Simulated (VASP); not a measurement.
The system is Sb.

```
CELL_PARAMETERS angstrom
6.01350 0.00000 0.00000
0.00000 6.01350 0.00000
0.00000 0.00000 6.01350
ATOMIC_POSITIONS crystal
Sb 0.00000 0.00000 0.00000
Sb 0.50000 0.50000 0.50000
Sb 0.25000 0.00000 0.50000
Sb 0.75000 0.00000 0.50000
Sb 0.50000 0.25000 0.00000
Sb 0.50000 0.75000 0.00000
Sb 0.00000 0.50000 0.25000
Sb 0.00000 0.50000 0.75000
```

| Quantity | Value |
| --- | --- |
| Program | VASP 6.6.1 |
| Task | relaxation of cell and atoms |
| Functional | revPBE |
| Potentials or basis | VASP PAW PBE potentials, release 64 (Sb) |
| Cutoff | 500 eV |
| k mesh | 4 × 4 × 4 |
| Occupations | fermi-dirac, width 0.1 eV |
| Spin | no spin polarisation |

At the start: pressure 2.6 GPa; volume 27.18 Å³/atom.

Q: How do energy, volume and symmetry change on relaxing?

A: Over 3 steps the energy falls by 9.6 meV/atom and the volume is 28.42 Å³/atom (+4.5 %); space group Pm-3n (No. 223, to 0.1 Å) before and after.

Step by step:
```
step  energy change (eV)  largest force (eV/Å)  pressure (GPa)  volume (Å³)
   1              0.0000                0.0000            2.61       217.46
   2             -0.0639                0.0000           -0.95       231.69
   3             -0.0770                0.0000            0.01       227.33
```

Final structure:
```cif
data_structure
_symmetry_space_group_name_H-M 'P 1'
_symmetry_Int_Tables_number 1
_cell_length_a 6.1032
_cell_length_b 6.1032
_cell_length_c 6.1032
_cell_angle_alpha 90.000
_cell_angle_beta 90.000
_cell_angle_gamma 90.000
_cell_volume 227.33
loop_
_atom_site_label
_atom_site_type_symbol
_atom_site_fract_x
_atom_site_fract_y
_atom_site_fract_z
_atom_site_occupancy
Sb1 Sb 0.00000 0.00000 0.00000 1
Sb2 Sb 0.50000 0.50000 0.50000 1
Sb3 Sb 0.25000 0.00000 0.50000 1
Sb4 Sb 0.75000 0.00000 0.50000 1
Sb5 Sb 0.50000 0.25000 0.00000 1
Sb6 Sb 0.50000 0.75000 0.00000 1
Sb7 Sb 0.00000 0.50000 0.25000 1
Sb8 Sb 0.00000 0.50000 0.75000 1
```

Caveat: the highest band is partly filled, so the run has too few bands; the PAW data sets were made with another functional, which shifts forces and pressure a little.

Time and hardware: the revPBE cell relaxation behind this (8 atoms in its input) took 3.1 min of wall time on one MPI rank of Intel Xeon 8481C. Launch command: `mpirun -np 1 vasp_std > vasp.out`. The host was shared, so the time is rough.
